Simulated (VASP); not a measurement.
A run of VASP 6.6.1 is set up as follows.

The input INCAR:

```
PREC = Accurate
ENCUT = 520
EDIFF = 1E-7
ISMEAR = -1
SIGMA = 0.05
LREAL = False
LASPH = True
NELM = 150
ALGO = Normal
ISIF = 2
LWAVE = False
LCHARG = False
ISPIN = 2
MAGMOM = 1
LORBIT = 11
LMAXMIX = 4
GGA = B5
ALDAX = 1.0
AGGAX = 1.0
AGGAC = 1.0
ALDAC = 0.0
NBANDS = 15
```

The input KPOINTS:

```
regular mesh
0
Gamma
  22 22 22
```

Contents of POSCAR:

```
Pt
1.0
    0.0000000000      2.0781764368      2.0781764368
    2.0781764368      0.0000000000      2.0781764368
    2.0781764368      2.0781764368      0.0000000000
Pt
1
Direct
    0.0000000000      0.0000000000      0.0000000000
```

Potentials or basis: VASP PAW PBE potentials, release 64 (Pt).

Command:

```bash
$ cat potpaw_PBE.64/Pt/POTCAR > POTCAR
$ mpirun -np 1 vasp_std > vasp.out
```

Task: What does it give for the net moment?

Result: 0.00 μB per cell.

Task: What does it give for the band gap on the k mesh?

Result: Zero (filled and empty bands overlap).

Task: Predict the pressure.

Result: -11.6 GPa.

Caveat: the cell stands under tension; the PAW data sets were made with another functional, which shifts forces and pressure a little; spin-orbit coupling is left out, which moves the levels of the heavy elements.

Timing: the BLYP single point behind this took 2.7 min of wall time on one MPI rank of Intel Xeon Platinum 8275CL (Skylake/Cascade Lake). The host was shared with other jobs, which can slow a run.
